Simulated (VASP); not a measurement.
# Al15ZnN15 (a cell with a defect) in VASP: notebook

The runs below take Al15ZnN15 (a cell with a defect) through single point, with PBE.

Everything below comes from runs of VASP 6.6.1. Logs are shortened: lines on timing, memory, paths and dates and some standing lists are left out, and cuts for length are marked.

**1. The cell of the first run**

The cell holds a defect, 31 atoms: a = 6.260 Å, b = 6.260 Å, c = 10.035 Å, α = 90.00°, β = 90.00°, γ = 120.00°.

**2. Single point, PBE**

The input, INCAR:

```
PREC = Accurate ; ENCUT = 520
EDIFF = 1E-6 ; ISMEAR = -1
SIGMA = 0.01 ; LREAL = Auto
LASPH = T ; NELM = 120
ALGO = Normal ; ISIF = 2
LWAVE = F ; LCHARG = F
GGA = PE ; NELECT = 130.0
NBANDS = 87 ; GGA_COMPAT = F
```

The input, KPOINTS:

```
regular mesh
0
Gamma
  1 1 1
```

The input, POSCAR:

```
Al15ZnN15
1.0
    6.2595139100      0.0000000600      0.0000000000
   -3.1297570100      5.4208980300      0.0000000000
    0.0000000000      0.0000000000     10.0348065900
Al Zn N
15 1 15
Direct
    0.3328117563      0.1702252975      0.1837243183
    0.3367157938      0.1645585242      0.7575202304
    0.1559655106      0.3346270269      0.9917082019
    0.3347618888      0.6608917858      0.2450453806
    0.1671846419      0.7923617021      0.5056187137
    0.3423330844      0.6653777584      0.7529281140
    0.1661110395      0.8236353027      0.9972138387
    0.8236146953      0.1682132638      0.2447303770
    0.6987674705      0.3659391760      0.5104616570
    0.8252454245      0.1595086175      0.7532047511
    0.6784381094      0.3455462451      0.9951588912
    0.8391355452      0.6748145657      0.2460435065
    0.6667475750      0.8359874941      0.4999497454
    0.8382681582      0.6770577364      0.7492870872
    0.6680681807      0.8345609777      0.9993066543
    0.1421361205      0.3336843788      0.5167258535
    0.1556436917      0.3298741243      0.1862577005
    0.3344850886      0.1663790713      0.9608126388
    0.1624701940      0.3221222721      0.7166057398
    0.3447037775      0.6545668189      0.4361984420
    0.1708124990      0.8321573224      0.1908401505
    0.3363593190      0.6662986391      0.9417712155
    0.1799903311      0.8374547841      0.6899999455
    0.7843945705      0.1589148049      0.4368728944
    0.6701597653      0.3463656666      0.1867394237
    0.8240658264      0.1647155039      0.9417605527
    0.6654977302      0.3399728144      0.6955938749
    0.8556289338      0.6888068966      0.4437490608
    0.6678695112      0.8343294662      0.1927358522
    0.8407986035      0.6746212397      0.9378682006
    0.6676734288      0.8338992792      0.6901423498
```

Potentials or basis: VASP PAW PBE potentials, release 64 (Al, Zn, N).

Run with:

```console
cat potpaw_PBE.64/Al/POTCAR potpaw_PBE.64/Zn/POTCAR potpaw_PBE.64/N/POTCAR > POTCAR
mpirun -np 1 vasp_gam > vasp.out
```

OUTCAR:

```text
PREC = Accurate
   ENCUT = 520
   EDIFF = 1E-6
   ISMEAR = -1
   LREAL = Auto
   LASPH = T
   NELM = 120
   ISIF = 2
   GGA = PE
   NELECT = 130.0

 ion  position               nearest neighbor table
   1  0.333  0.170  0.184-  17 1.83  25 1.83  21 1.83  18 2.24   7 2.65  11 2.66   3 2.67   4 3.13
                             8 3.14  12 3.16  12 3.23   8 3.24   4 3.25
   2  0.337  0.165  0.758-  19 1.85  27 1.89  23 1.90  18 2.04  11 3.02   3 3.02   7 3.03  10 3.07
                            14 3.09   6 3.12  16 3.12   6 3.14   9 3.16  14 3.18  10 3.19   5 3.24
   3  0.156  0.335  0.992-  26 1.87  22 1.87  18 1.91  17 1.95   1 2.67  10 2.99   6 3.00   2 3.02
                            11 3.02   7 3.03  15 3.09   4 3.10   8 3.11  15 3.17   7 3.23  11 3.24
   4  0.335  0.661  0.245-  29 1.88  17 1.89  21 1.90  20 1.92  15 3.06   7 3.07   5 3.08   3 3.10
                            12 3.11   8 3.12   1 3.13  13 3.13   8 3.14  12 3.15   1 3.25
   5  0.167  0.792  0.506-  28 1.83  20 1.85  23 1.87  16 2.80   9 2.81   6 2.98  13 3.00  14 3.04
                             4 3.08  12 3.17   2 3.24  13 3.28
   6  0.342  0.665  0.753-  31 1.87  22 1.90  19 1.90  23 1.92   5 2.98  16 2.98   3 3.00  15 3.04
                             7 3.05  10 3.06  14 3.07  13 3.09   2 3.12   2 3.14  14 3.19  10 3.20
   7  0.166  0.824  0.997-  22 1.86  30 1.86  18 1.89  21 1.94   1 2.65  11 3.02   3 3.03   2 3.03
                             6 3.05  14 3.06  12 3.06   4 3.07  15 3.11  15 3.15   3 3.23  11 3.24
   8  0.824  0.168  0.245-  29 1.88  25 1.89  17 1.89  24 1.94  11 3.06  15 3.06   3 3.11   4 3.12
                            12 3.12  13 3.13  12 3.14   1 3.14   4 3.14   9 3.20   1 3.24
   9  0.699  0.366  0.510-  24 1.79  27 1.87  28 1.87   5 2.81  16 2.88  14 2.93  10 3.04  13 3.05
                            12 3.14   2 3.16   8 3.20  13 3.22
  10  0.825  0.160  0.753-  19 1.86  31 1.88  26 1.89  27 1.93  16 2.93   3 2.99  11 3.03  15 3.03
                             9 3.04   6 3.06  14 3.06   2 3.07  13 3.09   2 3.19  14 3.20   6 3.20
  11  0.678  0.346  0.995-  26 1.85  30 1.87  18 1.90  25 1.92   1 2.66   2 3.02   7 3.02   3 3.02
                            10 3.03  14 3.05   8 3.06  12 3.09  15 3.09  15 3.17   3 3.24   7 3.24
  12  0.839  0.675  0.246-  29 1.87  25 1.88  21 1.88  28 1.99  15 3.06   7 3.06  11 3.09   4 3.11
                             8 3.12  13 3.12   8 3.14   9 3.14   4 3.15   1 3.16   5 3.17   1 3.23
  13  0.667  0.836  0.500-  20 1.86  24 1.88  31 1.91  28 1.91   5 3.00   9 3.05  16 3.05  14 3.08
                            10 3.09   6 3.09  12 3.12   4 3.13   8 3.13   9 3.22   5 3.28
  14  0.838  0.677  0.749-  31 1.87  30 1.89  27 1.91  23 1.95   9 2.93   5 3.04  11 3.05   7 3.06
                            10 3.06   6 3.07  15 3.07  13 3.08   2 3.09   2 3.18   6 3.19  10 3.20
  15  0.668  0.835  0.999-  26 1.88  22 1.89  30 1.91  29 1.94  10 3.03   6 3.04   8 3.06   4 3.06
                            12 3.06  14 3.07   3 3.09  11 3.09   7 3.11   7 3.15  11 3.17   3 3.17
  16  0.142  0.334  0.517-  20 1.94  19 2.01  24 2.10   5 2.80   9 2.88  10 2.93   6 2.98  13 3.05
                             2 3.12
  17  0.156  0.330  0.186-   1 1.83   4 1.89   8 1.89   3 1.95
  18  0.334  0.166  0.961-   7 1.89  11 1.90   3 1.91   2 2.04   1 2.24
  19  0.162  0.322  0.717-   2 1.85  10 1.86   6 1.90  16 2.01
  20  0.345  0.655  0.436-   5 1.85  13 1.86   4 1.92  16 1.94
  21  0.171  0.832  0.191-   1 1.83  12 1.88   4 1.90   7 1.94
  22  0.336  0.666  0.942-   7 1.86   3 1.87  15 1.89   6 1.90
  23  0.180  0.837  0.690-   5 1.87   2 1.90   6 1.92  14 1.95
  24  0.784  0.159  0.437-   9 1.79  13 1.88   8 1.94  16 2.10
[... 203 lines left out ...]
   GGA     = PE    functional components
   LHFCALC =     F    Hartree Fock is set to
   AEXX    =    0.0000 exact exchange contribution
   IVDW    =     0    specifies the selected vdW correction
   LEPSILON=     F    determine dielectric tensor
   LRPA    =     F    only Hartree local field effects (RPA)
 non-spin polarized calculation
  energy-cutoff  :      520.00
  volume of cell :      340.50
 maximum number of plane-waves:      4582
 NGX is ok and might be reduce to    48
   NGX = 23   NGY = 23   NGZ = 37

 number of electron     129.9999995 magnetization

 Free energy of the ion-electron system (eV)
  ---------------------------------------------------
  ext. energy  EPLUGINS =         0.00000000
  ---------------------------------------------------
  free energy    TOTEN  =      -225.96521536 eV

  energy without entropy =     -225.96521536  energy(sigma->0) =     -225.96521536

 E-fermi :   5.9752     XC(G=0): -10.5938

 val. band max:        5.6821485177   @ k =   0.0000   0.0000   0.0000
 cond. band min:       6.3063153450   @ k =   0.0000   0.0000   0.0000
 fundamental gap:      0.6241668273
 Fermi energy:         5.9751976483

 k-point     1 :       0.0000    0.0000    0.0000
  band No.  band energies     occupation
      1      -9.3664      2.00000
      2      -8.5909      2.00000
      3      -8.4432      2.00000
      4      -7.6038      2.00000
      5      -7.5812      2.00000
      6      -7.4256      2.00000
[... 69 lines left out ...]
     76      11.6047      0.00000
     77      11.6936      0.00000
 [bands above 77 left out]

------------------------ aborting loop because EDIFF is reached ----------------------------------------

  FORCE on cell =-STRESS in cart. coord.  units (eV):
  Direction    XX          YY          ZZ          XY          YZ          ZX
  --------------------------------------------------------------------------------------
  -------------------------------------------------------------------------------------
  Total       -1.3012666     -0.2880864    -29.7951466      0.7108098     -0.2481152      0.8718491
  in kB       -6.1228835     -1.3555407   -140.1958807      3.3445918     -1.1674631      4.1023343
  external PRESSURE =     -49.2247683 kB  Pullay stress =       0.0000000 kB

 VOLUME and BASIS-vectors are now :
 -----------------------------------------------------------------------------
  energy-cutoff  :      520.00
  volume of cell :      340.50
      direct lattice vectors                 reciprocal lattice vectors
     6.259513910  0.000000060  0.000000000     0.159756813  0.092235641  0.000000000
    -3.129757010  5.420898030  0.000000000    -0.000000002  0.184471279  0.000000000
     0.000000000  0.000000000 10.034806590     0.000000000  0.000000000  0.099653141

 POSITION                                       TOTAL-FORCE (eV/Angst)
 -----------------------------------------------------------------------------------
      1.55048      0.92277      1.84364        -0.003787      0.007196     -0.002493
      1.59265      0.89205      7.60157         0.000066     -0.000552     -0.005387
     -0.07103      1.81398      9.95160         0.003392     -0.003068      0.000834
      0.02702      3.58263      2.45898        -0.001845     -0.001058      0.001736
     -1.43341      4.29531      5.07379        -0.003507     -0.017043     -0.005857
      0.06037      3.60695      7.55549         0.000285     -0.003770     -0.004512
[... 23 lines left out ...]
      3.15159      3.65705      9.41133         0.000066     -0.001827      0.005955
      1.56941      4.52048      6.92544         0.001768      0.005525     -0.000214
 -----------------------------------------------------------------------------------
    total drift:                                0.002802     -0.004832      0.005161

  FREE ENERGIE OF THE ION-ELECTRON SYSTEM (eV)
  ---------------------------------------------------
  free  energy   TOTEN  =      -225.9652153610 eV

  energy  without entropy=     -225.9652153610  energy(sigma->0) =     -225.96521536
```

stdout:

```text
POSCAR found type information on POSCAR AlZnN
 POSCAR found :  3 types and      31 ions
 scaLAPACK will be used
 LDA part: xc-table for (Slater+PW92), standard interpolation
 POSCAR, INCAR and KPOINTS ok, starting setup
 FFT: planning ... GRIDC
 FFT: planning ... GRID_SOFT
 FFT: planning ... GRID
 WAVECAR not read
 entering main loop
 the old and the new charge density differ
 old charge density:   132.00000 new  130.00000
    0.352E+01
```

Wall time 71 s (1 thread of AMD EPYC 7R43 (Zen 3), shared host); peak memory 0.37 GiB.

What came out:

```yaml
Free_energy: -225.9652 eV
Largest_force: 0.065 eV/Å
```

Forces on the atoms (eV/Å):
```
Al  -0.004  0.007 -0.002
Al   0.000 -0.001 -0.005
Al   0.003 -0.003  0.001
Al  -0.002 -0.001  0.002
Al  -0.004 -0.017 -0.006
Al   0.000 -0.004 -0.005
Al  -0.001  0.000 -0.003
Al   0.002  0.005 -0.001
Al  -0.003  0.003  0.001
Al   0.006  0.006  0.000
Al  -0.002 -0.002 -0.004
Al   0.004 -0.005  0.002
Al   0.001 -0.003 -0.005
Al   0.001  0.001 -0.003
Al   0.003  0.003 -0.006
Zn   0.008 -0.028  0.000
N   -0.010  0.007  0.004
N   -0.001  0.002 -0.005
N   -0.003 -0.003  0.037
N    0.018  0.056 -0.028
N    0.000 -0.006  0.000
N    0.000 -0.003  0.004
N   -0.001  0.000  0.011
N   -0.019 -0.024 -0.024
N    0.006  0.000  0.010
N    0.002  0.000  0.003
N    0.004 -0.001  0.013
N   -0.012  0.009 -0.006
N   -0.001 -0.001  0.007
N    0.000 -0.002  0.006
N    0.002  0.006  0.000
```

Caveat: the k points lie up to 1.16 Å⁻¹ apart, too coarse for converged energies, forces and pressures; the cell carries a net charge on a neutralising background, which shifts energy and pressure; the cell is charged against a uniform background, so pressure and absolute levels hang on convention.

**3. Single point, PBE**

The input, INCAR:

```
SYSTEM = Al15ZnN15
  PREC = Accurate
  ENCUT = 520
  EDIFF = 1E-6
  ISMEAR = -1
  SIGMA = 0.01
  LREAL = Auto
  LASPH = .True.
  NELM = 120
  ALGO = Normal
  ISIF = 2
  LWAVE = .False.
  LCHARG = .True.
  GGA = PE
  LELF = .True.
  LVHAR = .True.
  NBANDS = 87
  NELECT = 130.0
  GGA_COMPAT = .False.
```

The input, KPOINTS:

```
Automatic mesh
0
Gamma
  1 1 1
  0 0 0
```

The input, POSCAR:

```
Al15ZnN15
1.0
    6.2595139100      0.0000000600      0.0000000000
   -3.1297570100      5.4208980300      0.0000000000
    0.0000000000      0.0000000000     10.0348065900
Al Zn N
15 1 15
Direct
    0.3428502388      0.1735725288      0.1948643437
    0.3483932776      0.1429464223      0.7511797993
    0.1691526250      0.3333163583      0.9993037644
    0.3371886257      0.6875814596      0.2477057209
    0.1406413512      0.8483382211      0.5260940460
    0.3548335799      0.6783599246      0.7657273642
    0.1620293590      0.8244036257      0.9917227513
    0.8308622211      0.1730414306      0.2482517204
    0.6962404734      0.3668674355      0.5097020011
    0.8456136209      0.1412273289      0.7350232348
    0.6835672984      0.3352822630      0.9894123929
    0.8358766516      0.6749586378      0.2440433683
    0.6543659517      0.8473551680      0.4969473956
    0.8295808216      0.6538874059      0.7570209682
    0.6768882995      0.8351599558      1.0016377406
    0.1586658203      0.3865318954      0.4845544313
    0.1733810030      0.3423242753      0.1999694744
    0.3400307981      0.1664552579      0.9481923657
    0.1487020242      0.1769627441      0.6236414169
    0.3333048377      0.7327675153      0.4378935419
    0.1642328821      0.8393603726      0.1813031456
    0.3397825279      0.6611869398      0.9498970323
    0.1637217292      0.7991391770      0.7161339818
    0.7973812352      0.1731220449      0.4345179910
    0.6782458862      0.3434565544      0.1796351513
    0.8503807300      0.1657147845      0.9288751025
    0.6836993859      0.3267272229      0.6959612961
    0.8260949798      0.6804342989      0.4429629969
    0.6698836632      0.8432134186      0.1926013205
    0.8314436426      0.6638224756      0.9424772580
    0.6542227847      0.8081926530      0.6909526295
```

Potentials or basis: VASP PAW PBE potentials, release 64 (Al, Zn, N).

Run with:

```console
cat potpaw_PBE.64/Al/POTCAR potpaw_PBE.64/Zn/POTCAR potpaw_PBE.64/N/POTCAR > POTCAR
mpirun -np 1 vasp_gam > vasp.out
```

Wall time 69 s (1 thread of AMD EPYC 7R43 (Zen 3), shared host); peak memory 0.37 GiB.

It converged, with:

| Property | Result |
| --- | --- |
| Free energy | -224.1018 eV |
| Largest force | 0.093 eV/Å |

Forces on the atoms (eV/Å):
```
Al   0.002  0.011  0.006
Al   0.001  0.007  0.004
Al   0.003  0.010  0.004
Al   0.002 -0.001 -0.003
Al  -0.026  0.009 -0.009
Al   0.030  0.011  0.018
Al   0.014 -0.003  0.006
Al  -0.001  0.001  0.008
Al  -0.001  0.024 -0.006
Al  -0.014 -0.003 -0.009
Al  -0.004 -0.001 -0.005
Al  -0.002  0.003  0.013
Al   0.027  0.003 -0.005
Al  -0.012 -0.004 -0.021
Al  -0.011 -0.004  0.000
Zn   0.002 -0.006 -0.027
N   -0.004 -0.003  0.008
N    0.013 -0.005 -0.011
N    0.021 -0.064  0.064
N    0.013  0.045 -0.023
N    0.008 -0.005  0.002
N    0.005  0.001  0.005
N   -0.029  0.009 -0.007
N   -0.033 -0.024 -0.031
N    0.005  0.001 -0.003
N   -0.007 -0.006  0.014
N    0.000 -0.001  0.012
N   -0.009 -0.007 -0.008
N   -0.004  0.001 -0.004
N    0.001  0.002  0.005
N    0.012 -0.002  0.001
```

Levels at points of the mesh, in eV from the Fermi level:
| k point | band 61 | band 62 | band 63 | band 64 | band 65 | band 66 | band 67 | band 68 | band 69 | band 70 |
| --- | --- | --- | --- | --- | --- | --- | --- | --- | --- | --- |
| (0.00, 0.00, 0.00) | -1.01 | -0.97 | -0.86 | -0.57 | -0.25 | 0.70 | 2.40 | 3.45 | 3.83 | 4.20 |

Caveat: the k points lie up to 1.16 Å⁻¹ apart, too coarse for converged energies, forces and pressures; the cell carries a net charge on a neutralising background, which shifts energy and pressure; the cell is charged against a uniform background, so pressure and absolute levels hang on convention.

(Continued in part 2 of 2.)
